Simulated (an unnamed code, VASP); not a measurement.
# Two plane-wave programs on BP

Contents of INCAR:

```
  PREC = Accurate
  ENCUT = 420
  EDIFF = 1E-6
  ISMEAR = 0
  SIGMA = 0.04
  LREAL = False
  LASPH = True
  NELM = 120
  ALGO = Normal
  ISIF = 2
  LWAVE = False
  LCHARG = False
  LDIPOL = True
  IDIPOL = 3
  DIPOL = 0.5 0.5 0.672
  GGA = PE
  NBANDS = 26
  GGA_COMPAT = False
  NELMDL = -8
```

The input KPOINTS:

```
Automatic mesh
0
Gamma
  6 6 1
```

POSCAR

```
BP
1.0
    0.0000000000      6.4191890368      0.0000000000
   -5.5591807776     -3.2095945184      0.0000000000
    0.0000000000      0.0000000000     21.5600000000
B P
4 4
Direct
    0.1666666667      0.3333333333      0.6720810530
    0.1666757102      0.8333423690      0.6720838089
    0.6666727605      0.3333364468      0.6721094581
    0.6666754700      0.8333332461      0.6720820155
    0.3333418946      0.1666761789      0.6720308071
    0.3333393560      0.6666697270      0.6720022827
    0.8333327677      0.1666657676      0.6720302388
    0.8333432427      0.6666671376      0.6720310247
```

Input for the unnamed code:

```yaml
crystal:
  lattice:
    - [0.0, 6.4191890368, 0.0]
    - [-5.5591807776, -3.2095945184, 0.0]
    - [0.0, 0.0, 21.56]
  atoms:
    - { symbol: B, position: [0.1666666667, 0.3333333333, 0.672081053] }
    - { symbol: B, position: [0.1666757102, 0.833342369, 0.6720838089] }
    - { symbol: B, position: [0.6666727605, 0.3333364468, 0.6721094581] }
    - { symbol: B, position: [0.66667547, 0.8333332461, 0.6720820155] }
    - { symbol: P, position: [0.3333418946, 0.1666761789, 0.6720308071] }
    - { symbol: P, position: [0.333339356, 0.666669727, 0.6720022827] }
    - { symbol: P, position: [0.8333327677, 0.1666657676, 0.6720302388] }
    - { symbol: P, position: [0.8333432427, 0.6666671376, 0.6720310247] }
basis:
  ecutwfc: 420
kpoints:
  mp_grid: { grid: [6, 6, 1] }
hamiltonian:
  xc: pbe
  pseudopotentials: { kind: paw, paw: { folder: soft_1 } }
scf:
  occupations: { method: gaussian, width: 0.04 }
  n_extra_bands: 8
  max_iter: 160
output:
  forces: true
  eigenvalues: true
  write_density: true
  write_potential: true
  elf: true
  volumetric_format: npy
efield:
  axis: 3
  dipole_correction: true
```

Alike in both runs: task single point; functional PBE; k mesh 6 × 6 × 1; occupations gaussian, width 0.04 eV; no spin polarisation.

```csv
,VASP,unnamed code
version,VASP 6.6.1,unnamed code
potentials or method,"VASP PAW PBE potentials, release 64 (B, P), cutoff 420 eV","scalar-relativistic, plane waves, PAW"
valence electrons in the cell,32,32
```

|  | VASP | unnamed code | unnamed code less VASP |
| --- | --- | --- | --- |
| gap on the k mesh at the Fermi level (eV) | 0.90 | 0.89 | -0.013 |
| least direct gap on the mesh (eV) | 0.90 | 0.89 | -0.013 |

The unnamed code's warnings: near symmetry operation missed by atoms, structure snapped to symmetry, xc potential rough in thin density.

Cost of the runs:

|  | unnamed code | VASP |
| --- | --- | --- |
| wall time | 4 s | not given |
| run on | 4 threads | 1 core |
| processor | Intel Xeon 6975P-C (Granite Rapids) | Intel Xeon 8259CL |
| launch command | `dft run input.yaml --threads 4 --pin off --max-ram 11264MiB --backend cpu --events-out ev --progress --plain --runs-dir out` | `mpirun -np 1 vasp_std > vasp.out` |

Each run was timed once on a host shared with other jobs, which can slow it. A time includes anything else that the run computed. The unnamed code was a development build. These times show the scale of the cost.
